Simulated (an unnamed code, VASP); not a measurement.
# LaPd2: VASP beside the unnamed code

```xyz
3
Lattice="0.0000 3.1120 3.1120 3.1120 0.0000 3.1120 3.1120 3.1120 0.0000" Properties=species:S:1:pos:R:3 pbc="T T T"
La    0.0000    0.0000    0.0000
Pd    1.5560    1.5560    1.5560
Pd    4.6679    4.6679    4.6679
```

Alike in both runs: task single point; functional PBE; k mesh 9 × 9 × 9; no spin polarisation.

|  | VASP | unnamed code |
| --- | --- | --- |
| version | VASP 6.6.1 | unnamed code |
| potentials or method | VASP PAW PBE potentials, release 64 (La, Pd), cutoff 500 eV | PAW plane waves |
| occupations | fermi-dirac, width 0.1 eV | fermi-dirac |
| valence electrons in the cell | 31 | 47 |

```tsv
	VASP	unnamed code	unnamed code less VASP
pressure (GPa)	26.0	25.9	-0.11
```

VASP's potentials hold 31 valence electrons a cell and the unnamed code's 47, so a difference there can come from the potentials and not from the codes.

Spin-orbit coupling is off throughout.
